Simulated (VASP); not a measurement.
Li: relaxation of cell and atoms with r2SCAN

Li:

```
Li
1.0
     0.00000    2.19538    2.19538
     2.19538    0.00000    2.19538
     2.19538    2.19538    0.00000
Li
1
Direct
  0.00000 0.00000 0.00000
```

This isn't the form of Li at room conditions, which is bcc.

| Property | Result |
| --- | --- |
| Program | VASP 6.6.1 |
| Task | relaxation of cell and atoms |
| Functional | r2SCAN |
| Potentials or basis | VASP PAW PBE potentials, release 64 (Li_sv) |
| Cutoff | 600 eV |
| k mesh | 16 × 16 × 16 |
| Occupations | gaussian, width 0.1 eV |
| Spin | no spin polarisation |
| Target pressure | -1 GPa |
| Dipole correction | no |
| Further INCAR settings | ALGO = Normal; EDIFF = 1e-06; IBRION = 2; EDIFFG = -0.008; NSW = 70; ISIF = 3 |

The relaxed volume is 22.31 Å³/atom and the relaxed cell is a = 3.160 Å, b = 3.160 Å, c = 3.160 Å, α = 60.00°, β = 60.00°, γ = 60.00°. The space group after relaxing (to 0.1 Å) is Fm-3m (No. 225). The energy change on relaxing (the run minimises the enthalpy) is +4.5 meV/atom, the ionic steps are 4 and the pressure after relaxing is -1.0 GPa. The band gap on the k mesh is zero (an odd number of electrons rules out a gap without spin polarisation).

Step by step:
| step | energy change (eV) | largest force (eV/Å) | pressure (GPa) | volume (Å³) |
| --- | --- | --- | --- | --- |
| 1 | 0.0000 | 0.0000 | -0.33 | 21.16 |
| 2 | 0.0006 | 0.0000 | -0.54 | 21.43 |
| 3 | 0.0031 | 0.0000 | -0.87 | 22.05 |
| 4 | 0.0045 | 0.0000 | -1.02 | 22.31 |

Final structure:
```
Li
1.0
     0.00000    2.23453    2.23453
     2.23453    0.00000    2.23453
     2.23453    2.23453    0.00000
Li
1
Direct
  0.00000 0.00000 0.00000
```

Levels at points of the mesh, in eV from the Fermi level:
```csv
k point,band 1,band 2,band 3,band 4,band 5
"(0.00, 0.00, 0.00)",-48.31,-3.68,15.01,15.01,15.01
"(0.50, 0.00, 0.00)",-48.30,0.04,2.92,13.18,13.19
"(0.50, 0.50, 0.00)",-48.30,1.62,4.73,8.75,8.75
```

Wall time 5.2 min on 1 thread of Intel(R) Xeon(R) Platinum 8488C (Sapphire Rapids) (shared host), peak memory 0.16 GiB.

Caveat: the cutoff is under 1.25 times the usual one of these potentials, so pressure, stress and relaxed cells hold a basis-set (Pulay) error; the cell is relaxed towards a set pressure, so the run minimises the enthalpy, not the energy; the PAW data sets were made with another functional, which shifts forces and pressure a little. Zero-point motion and thermal expansion aren't in these numbers.
